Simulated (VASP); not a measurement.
Set up this calculation in VASP 6.6.1, as the native input.

| Property | Result |
| --- | --- |
| Task | single point |
| Functional | PBEsol |
| Dispersion | D3(BJ) |
| Potentials or basis | VASP PAW PBE potentials, release 64 (S, Mo_sv) |
| Cutoff | 400 eV |
| k mesh | 12 × 12 × 1 |
| Occupations | gaussian, width 0.04 eV |
| Spin | no spin polarisation |
| Dipole correction | yes |
| Further INCAR settings | ALGO = Normal; EDIFF = 1e-06; NBANDS = 20; NELMDL = -8 |

The structure of MoS2 lies in POSCAR:

```
MoS2
1.0
    3.1462497499      0.0000000000      0.0000000000
   -1.5731248750      2.7247322101      0.0000000000
    0.0000000000      0.0000000000     24.5200000000
S Mo
2 1
Direct
    0.6666666667      0.3333333333      0.3154299805
    0.6666666667      0.3333333333      0.4420449570
    0.3333333333      0.6666666667      0.3787419610
```

These files were run (other wordings do the same):

INCAR

```
ALGO     = Normal         # electronic algorithm
DIPOL    = 0.5 0.5 0.379
EDIFF    = 1E-6           # SCF threshold, eV
ENCUT    = 400            # plane-wave cutoff, eV
GGA      = PS             # functional
GGA_COMPAT= False        
IDIPOL   = 3            
ISIF     = 2              # what is computed and relaxed
ISMEAR   = 0              # smearing method
IVDW     = 12             # dispersion correction
LASPH    = True           # aspherical terms in the spheres
LCHARG   = False          # write CHGCAR
LDIPOL   = True         
LREAL    = False          # projectors in reciprocal space
LWAVE    = False          # write WAVECAR
NBANDS   = 20             # bands
NELM     = 120            # most SCF steps
NELMDL   = -8           
PREC     = Accurate       # precision mode
SIGMA    = 0.04           # smearing width, eV
```

KPOINTS

```
k-points
0
Gamma
  12 12 1
```

Potentials or basis: VASP PAW PBE potentials, release 64 (S, Mo_sv).

Launch:

```console
$ cat potpaw_PBE.64/S/POTCAR potpaw_PBE.64/Mo_sv/POTCAR > POTCAR
$ mpirun -np 1 vasp_std > vasp.out
```

It gave:

```json
{"Largest force": "0.032 eV/Å", "Band gap on the k mesh": "1.78 eV", "Dispersion energy per atom": "-0.246 eV"}
```

Caveat: the PAW data sets were made with another functional, which shifts forces and pressure a little.

It took 110 s on 1 thread of Intel(R) Xeon(R) Processor (Emerald Rapids), with other jobs on the host, peak memory 0.28 GiB.
